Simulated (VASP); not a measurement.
Write the native input for VASP 6.6.1 that does the following.

```yaml
Task: single point
Functional: PBEsol
Potentials_or_basis: VASP PAW PBE potentials, release 64 (Cs_sv, Ba_sv)
Cutoff: 520 eV
k_mesh: 4 × 4 × 4
Occupations: fermi-dirac, width 0.1 eV
Spin: no spin polarisation
Dipole_correction: no
Further_INCAR_settings: ALGO = Normal; EDIFF = 1e-06; NBANDS = 28
```

The structure of CsBa3 lies in POSCAR:

```
CsBa3
1.0
    6.6043710000      0.0000000000      0.0000000000
    0.0000000000      6.6043710000      0.0000000000
    0.0000000000      0.0000000000      6.6043710000
Cs Ba
1 3
Direct
    0.0000000000      0.0000000000      0.0000000000
    0.0000000000      0.5000000000      0.5000000000
    0.5000000000      0.0000000000      0.5000000000
    0.5000000000      0.5000000000      0.0000000000
```

The input as run:

INCAR

```
SYSTEM = CsBa3
ALGO = Normal
EDIFF = 1E-6
ENCUT = 520
GGA = PS
ISIF = 2
ISMEAR = -1
LASPH = .True.
LCHARG = .True.
LELF = .True.
LREAL = .False.
LVHAR = .True.
LWAVE = .False.
NBANDS = 28
NELM = 100
PREC = Accurate
SIGMA = 0.1
```

KPOINTS

```
k-points
0
Gamma
  4 4 4
  0 0 0
```

Potentials or basis: VASP PAW PBE potentials, release 64 (Cs_sv, Ba_sv).

Launch:

```sh
$ cat potpaw_PBE.64/Cs_sv/POTCAR potpaw_PBE.64/Ba_sv/POTCAR > POTCAR
$ mpirun -np 1 vasp_std > vasp.out
```

It gave:

```json
{"Pressure": "-0.5 GPa", "Band gap on the k mesh": "zero (an odd number of electrons rules out a gap without spin polarisation)"}
```

Caveat: the PAW data sets were made with another functional, which shifts forces and pressure a little; spin-orbit coupling is left out, which moves the levels of the heavy elements.

It took 77 s on 1 thread of Intel(R) Xeon(R) Platinum 8375C CPU @ 2.90GHz (Ice Lake), with other jobs on the host, peak memory 0.37 GiB.
